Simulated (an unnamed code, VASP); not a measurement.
**W in VASP and in the unnamed code**

```
W
1.0
     0.00000    1.98648    1.83749
     1.98648    0.00000    1.83749
     1.98648    1.98648    0.00000
W
1
Direct
  0.00000 0.00000 0.00000
```

Change from the starting cell: engineering shear strain xz +0.0000, normal strain along z -0.0750.

Alike in both runs: task single point; functional LDA; k mesh 20 × 20 × 20; occupations gaussian, width 0.15 eV; no spin polarisation.

|  | VASP | unnamed code |
| --- | --- | --- |
| version | VASP 6.6.1 | unnamed code |
| potentials or method | VASP PAW LDA potentials, release 64 (W_sv) | scalar-relativistic, plane waves, PAW |
| plane-wave cutoff (eV) | 520 | 420 |
| valence electrons in the cell | 14 | 14 |

VASP gave:

- gap on the k mesh at the Fermi level (eV): none
- pressure (GPa): 31.0
- traceless stress, the component that is largest in VASP (GPa): -16.65

Problem. Which values does the unnamed code return?

Solution. gap on the k mesh at the Fermi level (eV): none; pressure (GPa): 28.6; traceless stress, the component that is largest in VASP (GPa): -16.64.

The unnamed code warns that its potentials were made for another functional, while VASP's fit it. LDA's correlation is that of Perdew and Zunger in VASP and of Perdew and Wang (1992) in the unnamed code. A gap of «none» marks a metal or a gap that the smearing closes. Both programs put the cell under a high pressure, so it lies far from rest at this level.

Neither program's run includes spin-orbit coupling.

How long it took:

- unnamed code: 2.1 s of wall time on 1 thread of an AMD EPYC 9R45 (Zen 5), started by `dft run input.yaml --threads 1 --pin off --max-ram 2048MiB --backend cpu --events-out ev --progress --plain --runs-dir out`.

Each run was timed once on a shared host, so it is rough. A run may also have computed things that aren't shown. The unnamed code was a development build. These times show the scale of the cost.
